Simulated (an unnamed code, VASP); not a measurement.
Tl: VASP beside the unnamed code

```
Tl
1.0
     3.61243    0.00000    0.00000
    -1.80621    3.12846    0.00000
     0.00000    0.00000   26.13054
Tl
5
Direct
  0.33333 0.66667 0.28702
  0.66667 0.33333 0.39351
  0.33333 0.66667 0.50000
  0.66667 0.33333 0.60649
  0.33333 0.66667 0.71298
```

Alike in both runs: task single point; functional PBE; k mesh 1 × 1 × 1; occupations gaussian, width 0.1 eV; no spin polarisation.

|  | VASP | unnamed code |
| --- | --- | --- |
| version | VASP 6.6.1 | unnamed code |
| potentials or method | VASP PAW PBE potentials, release 64 (Tl_d) | scalar-relativistic, plane waves, PAW |
| plane-wave cutoff (eV) | 520 | 420 |
| valence electrons in the cell | 65 | 65 |

VASP gave:

- rms of the force components (eV/Å): 1.184

**Question.** Estimate the unnamed code's values.

**Answer.** rms of the force components (eV/Å): 1.181.

Atom by atom the forces differ by 0.006 eV/Å (rms over components).

Spin-orbit coupling is off throughout.

Run times:

- unnamed code: 1.6 s of wall time on 2 threads of an Arm Neoverse V1, started by `dft run input.yaml --threads 2 --pin off --max-ram 5632MiB --backend cpu --events-out ev --progress --plain --runs-dir out`.

Each time is that of a single run on a shared host, so it is rough. A time includes anything else that the run computed. The unnamed code was a development build.
